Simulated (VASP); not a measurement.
# Cl (Im-3m) in VASP: a series of runs

Runs on Cl. Level: PBE. Tasks: single point, relaxation of cell and atoms.

All numbers are computed with VASP 6.6.1; they aren't measurements. Logs are shortened: lines on timing, memory, paths and dates and some standing lists are left out, and cuts for length are marked.

## 1. The cell of the first run

Symmetry: Im-3m, No. 229, cubic system. Conventional cell: a = 3.267 Å, b = 3.267 Å, c = 3.267 Å, α = 90.00°, β = 90.00°, γ = 90.00°. Within 3.7 Å of Cl (site symmetry m-3m) lie 14 Cl at 2.83 to 3.27 Å.

## 2. Single point, PBE

INCAR

```
  ALGO = Normal
  EDIFF = 1E-6
  ENCUT = 500
  GGA = PE
  GGA_COMPAT = F
  ISIF = 2
  ISMEAR = -1
  LASPH = T
  LCHARG = F
  LREAL = F
  LWAVE = F
  NBANDS = 10
  NELM = 120
  PREC = Accurate
  SIGMA = 0.05
```

KPOINTS

```
k-points
0
Gamma
  16 16 16
```

POSCAR

```
Cl
1.0
   -1.6335224283      1.6335224283      1.6335224283
    1.6335224283     -1.6335224283      1.6335224283
    1.6335224283      1.6335224283     -1.6335224283
Cl
1
Direct
    0.0000000000      0.0000000000      0.0000000000
```

Potentials or basis: VASP PAW PBE potentials, release 64 (Cl).

Run with:

```console
cat potpaw_PBE.64/Cl/POTCAR > POTCAR
mpirun -np 1 vasp_std > vasp.out
```

OUTCAR:

```text
EDIFF = 1E-6
   ENCUT = 500
   GGA = PE
   ISIF = 2
   ISMEAR = -1
   LASPH = T
   LREAL = F
   NELM = 120
   PREC = Accurate

 ion  position               nearest neighbor table
   1  0.000  0.000  0.000-

  LATTYP: Found a body centered cubic cell.
 ALAT       =     3.2670448566

  Lattice vectors:

 A1 = (  -1.6335224283,   1.6335224283,   1.6335224283)
 A2 = (   1.6335224283,  -1.6335224283,   1.6335224283)
 A3 = (   1.6335224283,   1.6335224283,  -1.6335224283)

Analysis of symmetry for initial positions (statically):
=====================================================================
 Subroutine PRICEL returns:
 Original cell was already a primitive cell.

 Routine SETGRP: Setting up the symmetry group for a
 body centered cubic supercell.

 Subroutine GETGRP returns: Found 48 space group operations
 (whereof 48 operations were pure point group operations)
 out of a pool of 48 trial point group operations.

The static configuration has the point symmetry O_h .

Analysis of symmetry for dynamics (positions and initial velocities):
=====================================================================
 Subroutine PRICEL returns:
 Original cell was already a primitive cell.

 Routine SETGRP: Setting up the symmetry group for a
 body centered cubic supercell.

 Subroutine GETGRP returns: Found 48 space group operations
 (whereof 48 operations were pure point group operations)
 out of a pool of 48 trial point group operations.

The dynamic configuration has the point symmetry O_h .

 Subroutine INISYM returns: Found 48 space group operations
 (whereof 48 operations are pure point group operations),
 and found     1 'primitive' translations

----------------------------------------------------------------------------------------

                                     Primitive cell

  volume of cell :      17.4355

  direct lattice vectors                    reciprocal lattice vectors
    -1.633522428  1.633522428  1.633522428     0.000000000  0.306087013  0.306087013
     1.633522428 -1.633522428  1.633522428     0.306087013  0.000000000  0.306087013
     1.633522428  1.633522428 -1.633522428     0.306087013  0.306087013  0.000000000

  length of vectors
     2.829343841  2.829343841  2.829343841     0.432872404  0.432872404  0.432872404

  position of ions in fractional coordinates (direct lattice)
     0.000000000  0.000000000  0.000000000

  ion indices of the primitive-cell ions
   primitive index   ion index
                 1           1

----------------------------------------------------------------------------------------

 KPOINTS: k-points

Automatic generation of k-mesh.
 Grid dimensions read from file:
 generate k-points for:   16   16   16

 Generating k-lattice:

  Cartesian coordinates                     Fractional coordinates (reciprocal lattice)
     0.000000000  0.019130438  0.019130438     0.062500000  0.000000000  0.000000000
     0.019130438  0.000000000  0.019130438     0.000000000  0.062500000  0.000000000
     0.019130438  0.019130438  0.000000000     0.000000000  0.000000000  0.062500000

  Length of vectors
     0.027054525  0.027054525  0.027054525

  Shift w.r.t. Gamma in fractional coordinates (k-lattice)
     0.000000000  0.000000000  0.000000000

 Subroutine IBZKPT returns following result:
 ===========================================

 Found    145 irreducible k-points:

 Following reciprocal coordinates:
            Coordinates               Weight
  0.000000  0.000000  0.000000      1.000000
  0.062500  0.000000  0.000000     12.000000
  0.125000  0.000000  0.000000     12.000000
  0.187500  0.000000  0.000000     12.000000
  0.250000  0.000000  0.000000     12.000000
  0.312500  0.000000  0.000000     12.000000
[... 16 lines left out ...]
  0.187500  0.187500  0.000000     24.000000
  0.250000  0.187500  0.000000     48.000000
 [... further k-points ...]
   k-points           NKPTS =    145   k-points in BZ     NKDIM =    145   number of bands    NBANDS=     10
   number of dos      NEDOS =    301   number of ions     NIONS =      1
   total plane-waves  NPLWV =  13824
   dimension x,y,z NGX =    24 NGY =   24 NGZ =   24
   dimension x,y,z NGXF=    48 NGYF=   48 NGZF=   48
   ions per type =               1
   NGX,Y,Z   is equivalent  to a cutoff of  14.10, 14.10, 14.10 a.u.
   NGXF,Y,Z  is equivalent  to a cutoff of  28.20, 28.20, 28.20 a.u.
 SYSTEM =  unknown system
   PREC   = accura    normal or accurate (medium, high low for compatibility)
   ISTART =      0    job   : 0-new  1-cont  2-samecut
   ICHARG =      2    charge: 1-file 2-atom 10-const
   ISPIN  =      1    spin polarized calculation?
   LNONCOLLINEAR =      F non collinear calculations
   LSORBIT =      F    spin-orbit coupling
   LASPH  =      T    aspherical Exc in radial PAW
   ENCUT  =  500.0 eV  36.75 Ry    6.06 a.u.   5.16  5.16  5.16*2*pi/ulx,y,z
   NELM   =    120;   NELMIN=  2; NELMDL= -5     # of ELM steps
   EDIFF  = 0.1E-05   stopping-criterion for ELM
   LREAL  =      F    real-space projection
   EDIFFG = 0.1E-04   stopping-criterion for IOM
   NSW    =      0    number of steps for IOM
   IBRION =     -1    ionic relax: 0-MD 1-quasi-New 2-CG
   NFREE  =      0    steps in history (QN), initial steepest desc. (CG)
   ISIF   =      2    stress and relaxation
   ISYM   =      2    0-nonsym 1-usesym 2-fastsym
   POTIM  = 0.5000    time-step for ionic-motion
   TEBEG  =    0.0;   TEEND  =   0.0 temperature during run
   PSTRESS=    0.0 pullay stress
   NELECT =       7.0000    total number of electrons
   NUPDOWN=      -1.0000    fix difference up-down
   EMIN   =  10.00;   EMAX   =-10.00  energy-range for DOS
   EFERMI =   0.00;   METHOD = LEGACY
   ISMEAR =    -1;   SIGMA  =   0.05  broadening in eV -4-tet -1-fermi 0-gaus
   EFERMI_NEDOS =   21; number of points for ismear=-14 and -15
   IALGO  =     38    algorithm
   IMIX   =      4    mixing-type and parameters
     AMIX     =   0.40;   BMIX     =  1.00
     AMIX_MAG =   1.60;   BMIX_MAG =  1.00
  volume/ion in A,a.u.               =      17.44       117.66
  Fermi-wavevector in a.u.,A,eV,Ry     =   1.207709  2.282240 19.844938  1.458562
  Thomas-Fermi vector in A             =   2.343339
   LORBIT       =      0    0 simple, 1 ext, 2 COOP (PROOUT), +10 PAW based schemes
   GGA     = PE    functional components
   LHFCALC =     F    Hartree Fock is set to
   AEXX    =    0.0000 exact exchange contribution
   IVDW    =     0    specifies the selected vdW correction
   LEPSILON=     F    determine dielectric tensor
   LRPA    =     F    only Hartree local field effects (RPA)
 non-spin polarized calculation
  energy-cutoff  :      500.00
  volume of cell :       17.44
 maximum number of plane-waves:       466
 NGX is ok and might be reduce to    24

 number of electron       7.0000001 magnetization

 Free energy of the ion-electron system (eV)
  ---------------------------------------------------
  ext. energy  EPLUGINS =         0.00000000
  ---------------------------------------------------
  free energy    TOTEN  =        -0.85792965 eV

  energy without entropy =       -0.84547382  energy(sigma->0) =       -0.85170174

 E-fermi :   4.3824     XC(G=0): -10.5370

 val. band max:        4.3783549958   @ k =   0.2500   0.2500   0.0000
 cond. band min:       4.4021944002   @ k =  -0.1875   0.1875   0.1250
 fundamental gap:      0.0238394043
 Fermi energy:         4.3824450174

 k-point     1 :       0.0000    0.0000    0.0000
  band No.  band energies     occupation
      1     -12.5806      2.00000
      2       5.3412      0.00000
      3       5.3412      0.00000
      4       5.3412      0.00000
      5      15.7773      0.00000
      6      18.4124      0.00000
      7      18.4124      0.00000
      8      18.4124      0.00000
      9      21.7708      0.00000
     10      21.7708      0.00000

 k-point     2 :       0.0625    0.0000    0.0000
  band No.  band energies     occupation
      1     -12.5088      2.00000
      2       5.0086      0.00001
      3       5.2435      0.00000
      4       5.3279      0.00000
      5      16.0458      0.00000
      6      18.1903      0.00000
      7      18.3564      0.00000
      8      18.6860      0.00000
      9      21.3293      0.00000
     10      21.7116      0.00000

 k-point     3 :       0.1250    0.0000    0.0000
  band No.  band energies     occupation
      1     -12.2969      2.00000
      2       4.1329      1.98649
      3       4.9799      0.00001
      4       5.2897      0.00000
      5      16.4539      0.00000
      6      17.6362      0.00000
      7      18.3163      0.00000
      8      19.4752      0.00000
      9      20.8508      0.00000
     10      21.6086      0.00000

 k-point     4 :       0.1875    0.0000    0.0000
  band No.  band energies     occupation
      1     -11.9565      2.00000
      2       2.9486      2.00000
      3       4.6185      0.01766
      4       5.2313      0.00000
      5      16.0343      0.00000
      6      16.9527      0.00000
      7      18.9820      0.00000
      8      20.7031      0.00000
      9      21.0278      0.00000
     10      21.5946      0.00000
[... 222 lines left out ...]
 k-point    22 :       0.4375    0.1250   -0.0000
  band No.  band energies     occupation
      1      -9.8452      2.00000
      2      -1.4421      2.00000
      3       2.6775      2.00000
      4       4.5536      0.06320
      5      13.9877      0.00000
      6      15.6490      0.00000
      7      21.6827      0.00000
      8      22.3164      0.00000
      9      25.5096      0.00000
     10      27.9933      0.00000

 k-point    23 :       0.1875    0.1875    0.0000
  band No.  band energies     occupation
      1     -10.8849      2.00000
      2       0.6527      2.00000
      3       3.2272      2.00000
      4       4.6483      0.00977
      5      15.4228      0.00000
      6      16.3590      0.00000
      7      19.4154      0.00000
      8      20.7933      0.00000
      9      23.8987      0.00000
     10      25.5624      0.00000

 k-point    24 :       0.2500    0.1875    0.0000
  band No.  band energies     occupation
      1     -10.4187      2.00000
      2      -0.1019      2.00000
      3       2.5885      2.00000
      4       4.5152      0.13131
      5      15.0603      0.00000
      6      16.3348      0.00000
      7      19.8768      0.00000
      8      21.4474      0.00000
      9      24.3731      0.00000
     10      27.0996      0.00000

 [... further k-points ...]

------------------------ aborting loop because EDIFF is reached ----------------------------------------

  FORCE on cell =-STRESS in cart. coord.  units (eV):
  Direction    XX          YY          ZZ          XY          YZ          ZX
  --------------------------------------------------------------------------------------
  -------------------------------------------------------------------------------------
  Total        1.1755852      1.1755852      1.1755852      0.0000000     -0.0000000      0.0000000
  in kB      108.0262734    108.0262734    108.0262734      0.0000000     -0.0000000      0.0000000
  external PRESSURE =     108.0262734 kB  Pullay stress =       0.0000000 kB

 VOLUME and BASIS-vectors are now :
 -----------------------------------------------------------------------------
  energy-cutoff  :      500.00
  volume of cell :       17.44
      direct lattice vectors                 reciprocal lattice vectors
    -1.633522428  1.633522428  1.633522428     0.000000000  0.306087013  0.306087013
     1.633522428 -1.633522428  1.633522428     0.306087013  0.000000000  0.306087013
     1.633522428  1.633522428 -1.633522428     0.306087013  0.306087013  0.000000000

 POSITION                                       TOTAL-FORCE (eV/Angst)
 -----------------------------------------------------------------------------------
      0.00000      0.00000      0.00000        -0.000000     -0.000000      0.000000
 -----------------------------------------------------------------------------------
    total drift:                                0.000000     -0.000000     -0.000000

  FREE ENERGIE OF THE ION-ELECTRON SYSTEM (eV)
  ---------------------------------------------------
  free  energy   TOTEN  =        -0.8579296542 eV

  energy  without entropy=       -0.8454738232  energy(sigma->0) =       -0.85170174
```

Run time: 26 s. Hardware: 1 thread of Intel Xeon (Emerald Rapids), shared host; peak memory 0.14 GiB.

What came out:

```yaml
Free_energy: -0.8579 eV
Pressure: 10.8 GPa
Band_gap_on_the_k_mesh: zero (an odd number of electrons rules out a gap without spin polarisation)
```

Caveat: the cell stands under pressure; an odd number of electrons without spin polarisation forces a metal; a magnetic or distorted state may lie lower.

(Continued in part 2 of 2.)

The gap in the log of VASP goes by the Fermi energy; the results here count the filled bands.